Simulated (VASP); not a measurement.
# Pd (I4/mmm) in VASP: single point with BLYP

Aim: the single point of Pd with BLYP.

All numbers are computed with VASP 6.6.1; they aren't measurements. Logs are shortened: lines on timing, memory, paths and dates and some standing lists are left out, and cuts for length are marked.

### Step 1. The cell of the first run

The typed cell holds 2 atoms: a = 2.848 Å, b = 2.848 Å, c = 4.030 Å, α = 90.00°, β = 90.00°, γ = 90.00°.

### Step 2. Single point, BLYP, collinear spin

Contents of INCAR:

```
SYSTEM = Pd
AGGAC = 1.0 ; AGGAX = 1.0
ALDAC = 0.0 ; ALDAX = 1.0
ALGO = Normal ; EDIFF = 1E-6
ENCUT = 520 ; GGA = B5
ISIF = 2 ; ISMEAR = -1
ISPIN = 2 ; LASPH = .True.
LCHARG = .True. ; LELF = .True.
LMAXMIX = 4 ; LORBIT = 11
LREAL = .False. ; LVHAR = .True.
LWAVE = .False. ; MAGMOM = 0.5 -0.5
NBANDS = 21 ; NELM = 150
PREC = Accurate ; SIGMA = 0.05
```

Contents of KPOINTS:

```
k-points
0
Gamma
  18 18 13
  0 0 0
```

Contents of POSCAR:

```
Pd
1.0
    2.8477610810      0.0000000000      0.0000000000
    0.0000000000      2.8477610810      0.0000000000
    0.0000000000      0.0000000000      4.0299217005
Pd
2
Direct
    1.0000000000      0.0000000000      0.0000000000
    0.5000000000      0.5000000000      0.5000000000
```

Potentials or basis: VASP PAW PBE potentials, release 64 (Pd).

Run with:

```sh
> cat potpaw_PBE.64/Pd/POTCAR > POTCAR
> mpirun -np 1 vasp_std > vasp.out
```

OUTCAR:

```text
SYSTEM = Pd
   EDIFF = 1E-6
   ENCUT = 520
   GGA = B5
   ISIF = 2
   ISMEAR = -1
   ISPIN = 2
   LASPH = .True.
   LORBIT = 11
   LREAL = .False.
   NELM = 150
   PREC = Accurate

 ion  position               nearest neighbor table
   1  0.000  0.000  0.000-   2 2.85   2 2.85   2 2.85   2 2.85   2 2.85   2 2.85   2 2.85   2 2.85

   2  0.500  0.500  0.500-   1 2.85   1 2.85   1 2.85   1 2.85   1 2.85   1 2.85   1 2.85   1 2.85

  LATTYP: Found a simple tetragonal cell.
 ALAT       =     2.8477610810
 C/A-ratio  =     1.4151193116

  Lattice vectors:

 A1 = (   2.8477610810,   0.0000000000,   0.0000000000)
 A2 = (   0.0000000000,   2.8477610810,   0.0000000000)
 A3 = (   0.0000000000,   0.0000000000,   4.0299217005)

Analysis of symmetry for initial positions (statically):
=====================================================================
 Subroutine PRICEL returns following result:

  LATTYP: Found a body centered tetragonal cell.
 ALAT       =     2.8477610810
 C/A-ratio  =     1.4151193116

  Lattice vectors:

 A1 = (   1.4238805405,  -1.4238805405,  -2.0149608503)
 A2 = (  -1.4238805405,   1.4238805405,  -2.0149608503)
 A3 = (   1.4238805405,   1.4238805405,   2.0149608503)

   2 primitive cells build up your supercell.

 Routine SETGRP: Setting up the symmetry group for a
 simple tetragonal supercell.

 Subroutine GETGRP returns: Found 16 space group operations
 (whereof 16 operations were pure point group operations)
 out of a pool of 16 trial point group operations.

The static configuration has the point symmetry D_4h.

Analysis of symmetry for dynamics (positions and initial velocities):
=====================================================================
 Subroutine PRICEL returns following result:

  LATTYP: Found a body centered tetragonal cell.
 ALAT       =     2.8477610810
 C/A-ratio  =     1.4151193116

  Lattice vectors:

 A1 = (   1.4238805405,  -1.4238805405,  -2.0149608503)
 A2 = (  -1.4238805405,   1.4238805405,  -2.0149608503)
 A3 = (   1.4238805405,   1.4238805405,   2.0149608503)

   2 primitive cells build up your supercell.

 Routine SETGRP: Setting up the symmetry group for a
 simple tetragonal supercell.

 Subroutine GETGRP returns: Found 16 space group operations
 (whereof 16 operations were pure point group operations)
 out of a pool of 16 trial point group operations.

The dynamic configuration has the point symmetry D_4h.

Analysis of structural, dynamic, and magnetic symmetry:
=====================================================================
 Subroutine PRICEL returns following result:

  LATTYP: Found a body centered tetragonal cell.
 ALAT       =     2.8477610810
 C/A-ratio  =     1.4151193116

  Lattice vectors:

 A1 = (   1.4238805405,  -1.4238805405,  -2.0149608503)
 A2 = (  -1.4238805405,   1.4238805405,  -2.0149608503)
 A3 = (   1.4238805405,   1.4238805405,   2.0149608503)

   2 primitive cells build up your supercell.

 Routine SETGRP: Setting up the symmetry group for a
 simple tetragonal supercell.

 Subroutine GETGRP returns: Found 16 space group operations
 (whereof 16 operations were pure point group operations)
 out of a pool of 16 trial point group operations.

The overall configuration has the point symmetry D_4h.

 Subroutine INISYM returns: Found 16 space group operations
 (whereof 16 operations are pure point group operations),
 and found     2 'primitive' translations

----------------------------------------------------------------------------------------

                                     Primitive cell

  volume of cell :      16.3408

  direct lattice vectors                    reciprocal lattice vectors
     1.423880540 -1.423880540 -2.014960850     0.351153054  0.000000000 -0.248143779
    -1.423880540  1.423880540 -2.014960850     0.000000000  0.351153054 -0.248143779
     1.423880540  1.423880540  2.014960850     0.351153054  0.351153054  0.000000000

  length of vectors
     2.848673168  2.848673168  2.848673168     0.429981165  0.429981165  0.496605411

  position of ions in fractional coordinates (direct lattice)
     0.000000000  0.000000000  0.000000000

  ion indices of the primitive-cell ions
   primitive index   ion index
                 1           1

----------------------------------------------------------------------------------------

 KPOINTS: k-points

Automatic generation of k-mesh.
 Grid dimensions read from file:
 generate k-points for:   18   18   13

 Generating k-lattice:

  Cartesian coordinates                     Fractional coordinates (reciprocal lattice)
     0.019508503  0.000000000  0.000000000     0.055555556  0.000000000  0.000000000
     0.000000000  0.019508503  0.000000000     0.000000000  0.055555556  0.000000000
     0.000000000  0.000000000  0.019087983     0.000000000  0.000000000  0.076923077

  Length of vectors
     0.019508503  0.019508503  0.019087983

  Shift w.r.t. Gamma in fractional coordinates (k-lattice)
     0.000000000  0.000000000  0.000000000

 Subroutine IBZKPT returns following result:
 ===========================================

 Found    385 irreducible k-points:

 Following reciprocal coordinates:
            Coordinates               Weight
  0.000000  0.000000  0.000000      1.000000
  0.055556  0.000000  0.000000      4.000000
  0.111111  0.000000  0.000000      4.000000
  0.166667  0.000000  0.000000      4.000000
  0.222222  0.000000  0.000000      4.000000
  0.277778  0.000000  0.000000      4.000000
[... 16 lines left out ...]
  0.277778  0.111111  0.000000      8.000000
  0.333333  0.111111  0.000000      8.000000
 [... further k-points ...]
   k-points           NKPTS =    385   k-points in BZ     NKDIM =    385   number of bands    NBANDS=     21
   number of dos      NEDOS =    301   number of ions     NIONS =      2
   total plane-waves  NPLWV =  17280
   dimension x,y,z NGX =    24 NGY =   24 NGZ =   30
   dimension x,y,z NGXF=    48 NGYF=   48 NGZF=   60
   ions per type =               2
   NGX,Y,Z   is equivalent  to a cutoff of  14.01, 14.01, 12.38 a.u.
   NGXF,Y,Z  is equivalent  to a cutoff of  28.02, 28.02, 24.75 a.u.
 SYSTEM =  Pd
   PREC   = accura    normal or accurate (medium, high low for compatibility)
   ISTART =      0    job   : 0-new  1-cont  2-samecut
   ICHARG =      2    charge: 1-file 2-atom 10-const
   ISPIN  =      2    spin polarized calculation?
   LNONCOLLINEAR =      F non collinear calculations
   LSORBIT =      F    spin-orbit coupling
   LASPH  =      T    aspherical Exc in radial PAW
   ENCUT  =  520.0 eV  38.22 Ry    6.18 a.u.   5.29  5.29  7.49*2*pi/ulx,y,z
   NELM   =    150;   NELMIN=  2; NELMDL= -5     # of ELM steps
   EDIFF  = 0.1E-05   stopping-criterion for ELM
   LREAL  =      F    real-space projection
   EDIFFG = 0.1E-04   stopping-criterion for IOM
   NSW    =      0    number of steps for IOM
   IBRION =     -1    ionic relax: 0-MD 1-quasi-New 2-CG
   NFREE  =      0    steps in history (QN), initial steepest desc. (CG)
   ISIF   =      2    stress and relaxation
   ISYM   =      2    0-nonsym 1-usesym 2-fastsym
   POTIM  = 0.5000    time-step for ionic-motion
   TEBEG  =    0.0;   TEEND  =   0.0 temperature during run
   PSTRESS=    0.0 pullay stress
   NELECT =      20.0000    total number of electrons
   NUPDOWN=      -1.0000    fix difference up-down
   EMIN   =  10.00;   EMAX   =-10.00  energy-range for DOS
   EFERMI =   0.00;   METHOD = LEGACY
   ISMEAR =    -1;   SIGMA  =   0.05  broadening in eV -4-tet -1-fermi 0-gaus
   EFERMI_NEDOS =   21; number of points for ismear=-14 and -15
   IALGO  =     38    algorithm
   IMIX   =      4    mixing-type and parameters
     AMIX     =   0.40;   BMIX     =  1.00
     AMIX_MAG =   1.60;   BMIX_MAG =  1.00
  volume/ion in A,a.u.               =      16.34       110.27
  Fermi-wavevector in a.u.,A,eV,Ry     =   1.389900  2.626530 26.284039  1.931822
  Thomas-Fermi vector in A             =   2.513887
   LORBIT       =     11    0 simple, 1 ext, 2 COOP (PROOUT), +10 PAW based schemes
   GGA     = B5    functional components
   LHFCALC =     F    Hartree Fock is set to
   AEXX    =    0.0000 exact exchange contribution
   IVDW    =     0    specifies the selected vdW correction
   LEPSILON=     F    determine dielectric tensor
   LRPA    =     F    only Hartree local field effects (RPA)
 spin polarized calculation
  energy-cutoff  :      520.00
  volume of cell :       32.68
 maximum number of plane-waves:       903
 NGX is ok and might be reduce to    24

 number of electron      19.9999993 magnetization      -0.0000000

 number of electron      19.9999993 magnetization       0.0000000

 Free energy of the ion-electron system (eV)
  ---------------------------------------------------
  ext. energy  EPLUGINS =         0.00000000
  ---------------------------------------------------
  free energy    TOTEN  =        -8.78078160 eV

  energy without entropy =       -8.73847991  energy(sigma->0) =       -8.75963076

 E-fermi :   8.6505     XC(G=0): -11.9364

 val. band max:        8.6503482599   @ k =   0.2222   0.1667   0.1538
 cond. band min:       8.6506241840   @ k =   0.2778   0.2778   0.1538
 fundamental gap:      0.0002759240
 Fermi energy:         8.6504624561

 spin component 1

 k-point     1 :       0.0000    0.0000    0.0000
  band No.  band energies     occupation
      1       2.4159      1.00000
      2       4.1122      1.00000
      3       4.3302      1.00000
      4       6.2280      1.00000
      5       6.2326      1.00000
      6       6.2326      1.00000
[... 565 lines left out ...]
     20      30.2190      0.00000
     21      33.2754      0.00000

 [... further k-points ...]

 spin component 2

 k-point     1 :       0.0000    0.0000    0.0000
  band No.  band energies     occupation
      1       2.4159      1.00000
      2       4.1122      1.00000
      3       4.3302      1.00000
      4       6.2280      1.00000
      5       6.2326      1.00000
      6       6.2326      1.00000
[... 565 lines left out ...]
     20      30.2190      0.00000
     21      33.2754      0.00000

 [... further k-points ...]

------------------------ aborting loop because EDIFF is reached ----------------------------------------

  FORCE on cell =-STRESS in cart. coord.  units (eV):
  Direction    XX          YY          ZZ          XY          YZ          ZX
  --------------------------------------------------------------------------------------
  -------------------------------------------------------------------------------------
  Total        0.0424104      0.0424104      0.0308978      0.0000000      0.0000000     -0.0000000
  in kB        2.0791196      2.0791196      1.5147258      0.0000000      0.0000000     -0.0000000
  external PRESSURE =       1.8909883 kB  Pullay stress =       0.0000000 kB

 VOLUME and BASIS-vectors are now :
 -----------------------------------------------------------------------------
  energy-cutoff  :      520.00
  volume of cell :       32.68
      direct lattice vectors                 reciprocal lattice vectors
     2.847761081  0.000000000  0.000000000     0.351153054  0.000000000  0.000000000
     0.000000000  2.847761081  0.000000000     0.000000000  0.351153054  0.000000000
     0.000000000  0.000000000  4.029921701     0.000000000  0.000000000  0.248143779

 POSITION                                       TOTAL-FORCE (eV/Angst)
 -----------------------------------------------------------------------------------
      0.00000      0.00000      0.00000         0.000000     -0.000000      0.000000
      1.42388      1.42388      2.01496        -0.000000      0.000000      0.000000
 -----------------------------------------------------------------------------------
    total drift:                                0.000000      0.000000     -0.000000

  FREE ENERGIE OF THE ION-ELECTRON SYSTEM (eV)
  ---------------------------------------------------
  free  energy   TOTEN  =        -8.7807816038 eV

  energy  without entropy=       -8.7384799119  energy(sigma->0) =       -8.75963076

 total charge

# of ion       s       p       d       tot
------------------------------------------
    1        0.431   0.364   8.494   9.289
    2        0.431   0.364   8.494   9.289
--------------------------------------------------
tot          0.862   0.728  16.988  18.577

 magnetization (x)

# of ion       s       p       d       tot
------------------------------------------
    1        0.000   0.000   0.000   0.000
    2       -0.000  -0.000  -0.000  -0.000
--------------------------------------------------
tot          0.000   0.000   0.000   0.000
```

Wall time 9 min (1 thread of Intel Xeon 8259CL, shared host); peak memory 0.44 GiB.

Results:

* Free energy: -8.7808 eV
* Pressure: 0.2 GPa
* Band gap on the k mesh: zero (filled and empty bands overlap)
* Net moment: 0.00 μB per cell
* Valence electrons inside the program's atomic spheres: Pd 9.29

Caveat: the PAW data sets were made with another functional, which shifts forces and pressure a little.
